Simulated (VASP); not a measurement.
Here is a VASP 6.6.1 calculation.

File INCAR:

```
ALGO = Normal
EDIFF = 1E-6
ENCUT = 600
GGA = PE
GGA_COMPAT = F
ISIF = 2
ISMEAR = -1
LASPH = T
LCHARG = T
LMAXMIX = 4
LORBIT = 11
LORBMOM = T
LREAL = F
LSORBIT = T
LVHAR = T
LWAVE = F
MAGMOM = 0 0 0 0 0 0 0 0 0
NBANDS = 38
NELM = 200
PREC = Accurate
SIGMA = 0.15
```

The input KPOINTS:

```
Automatic mesh
0
Gamma
  2 2 2
  0.5 0.5 0.5
```

The input POSCAR:

```
Hf2N
1.0
   -2.7101059200      0.1626946800      2.7208374100
    0.0827975400      2.9625908900      2.9663296200
   -2.8808392800      2.8878320300     -0.0080386800
N Hf
1 2
Direct
    0.7678840000      0.4226030000      0.4878980000
    1.0235010000      0.7833040000      0.7047850000
    1.4731850000      1.2378030000      1.1878930000
```

Potentials or basis: VASP PAW PBE potentials, release 64 (N, Hf_pv).

Run with:

```sh
$ cat potpaw_PBE.64/N/POTCAR potpaw_PBE.64/Hf_pv/POTCAR > POTCAR
$ mpirun -np 1 vasp_ncl > vasp.out
```

What does it give for the pressure?

10.6 GPa.

Predict the largest force.

4.574 eV/Å.

Predict the net moment.

0.00 μB per cell.

Moments on the atoms (μB; x, y, z):
```
N   0.00 0.00 0.00
Hf  0.00 0.00 0.00
Hf  0.00 0.00 0.00
```

Caveat: the k points lie up to 1.03 Å⁻¹ apart, too coarse for converged energies, forces and pressures; forces of over 1 eV/Å act on the atoms, so gaps and moduli don't describe the material at rest.

Time and hardware: the PBE single point with spin-orbit coupling behind this (3 atoms in its input) took 66 s on one MPI rank of Intel Xeon (Emerald Rapids). The host was shared with other jobs, which can slow a run.
